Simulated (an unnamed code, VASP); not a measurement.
# Two plane-wave programs on LiRe3

The input INCAR:

```
PREC = Accurate
ENCUT = 750
EDIFF = 1E-7
ISMEAR = 0
SIGMA = 0.1
LREAL = False
LASPH = True
NELM = 120
ALGO = Normal
ISIF = 3
LWAVE = False
LCHARG = False
GGA = PE
IBRION = 2
NSW = 100
EDIFFG = -0.01
GGA_COMPAT = False
NELMIN = 4
```

KPOINTS

```
Automatic mesh
0
Gamma
  12 12 8
```

Contents of POSCAR:

```
LiRe3
1.0
    5.3766110733      0.0000000000      0.0000000000
   -2.6883055366      4.6562817757      0.0000000000
    0.0000000000      0.0000000000      4.4572012689
Li Re
2 6
Direct
    0.3333333333      0.6666666667      0.2500000000
    0.6666666667      0.3333333333      0.7500000000
    0.8301679543      0.6603359085      0.2500000000
    0.1698320457      0.8301679543      0.7500000000
    0.3396640915      0.1698320457      0.2500000000
    0.1698320457      0.3396640915      0.7500000000
    0.8301679543      0.1698320457      0.2500000000
    0.6603359085      0.8301679543      0.7500000000
```

Input for the unnamed code:

```yaml
crystal:
  lattice:
    - [5.3766110733, 0.0, 0.0]
    - [-2.6883055366, 4.6562817757, 0.0]
    - [0.0, 0.0, 4.4572012689]
  atoms:
    - { symbol: Li, position: [0.3333333333, 0.6666666667, 0.25] }
    - { symbol: Li, position: [0.6666666667, 0.3333333333, 0.75] }
    - { symbol: Re, position: [0.8301679543, 0.6603359085, 0.25] }
    - { symbol: Re, position: [0.1698320457, 0.8301679543, 0.75] }
    - { symbol: Re, position: [0.3396640915, 0.1698320457, 0.25] }
    - { symbol: Re, position: [0.1698320457, 0.3396640915, 0.75] }
    - { symbol: Re, position: [0.8301679543, 0.1698320457, 0.25] }
    - { symbol: Re, position: [0.6603359085, 0.8301679543, 0.75] }
basis:
  ecutwfc: 420
kpoints:
  mp_grid: { grid: [12, 12, 8] }
hamiltonian:
  xc: pbe
scf:
  occupations: { method: gaussian, width: 0.1 }
output:
  forces: true
  stress: true
  eigenvalues: true
  write_density: true
  write_potential: true
  elf: true
  volumetric_format: npy
relax:
  adjacent_minimum: "off"
  f_tol: 0.01
  max_steps: 80
  cell: { stress_tol: 0.05 }
```

Alike in both runs: task relaxation of cell and atoms; functional PBE; k mesh 12 × 12 × 8; occupations gaussian, width 0.1 eV; no spin polarisation.

```csv
,VASP,unnamed code
version,VASP 6.6.1,unnamed code
potentials or method,"VASP PAW PBE potentials, release 64 (Li_sv, Re)","scalar-relativistic, plane waves, PAW"
plane-wave cutoff (eV),750,420
valence electrons in the cell,48,96
```

```tsv
	VASP	unnamed code	unnamed code less VASP
gap on the k mesh at the Fermi level, each at its own relaxed structure (eV)	none	none	-
relaxed volume (Å³/atom)	13.94	13.97	+0.027
relaxed length of the cell vector where the two differ most in proportion (Å)	5.366	5.371	+0.0047
```

A gap of «none» marks a metal or a gap that the smearing closes. VASP's potentials hold 48 valence electrons a cell and the unnamed code's 96, so a difference there can come from the potentials and not from the codes.

Neither program's run includes spin-orbit coupling.

How long it took:

|  | unnamed code | VASP |
| --- | --- | --- |
| wall time | 211 s | not given |
| run on | 1 thread | 1 core |
| processor | Arm Neoverse V1 | virtual AMD Turin |
| launch command | `dft run input.yaml --threads 1 --pin off --max-ram 2560MiB --backend cpu --events-out ev --progress --plain --runs-dir out` | `mpirun -np 1 vasp_std > vasp.out` |

Each run was timed once on a host shared with other jobs, which can slow it. The unnamed code's time covers its whole relaxation, of 5 steps. The unnamed code was a development build.
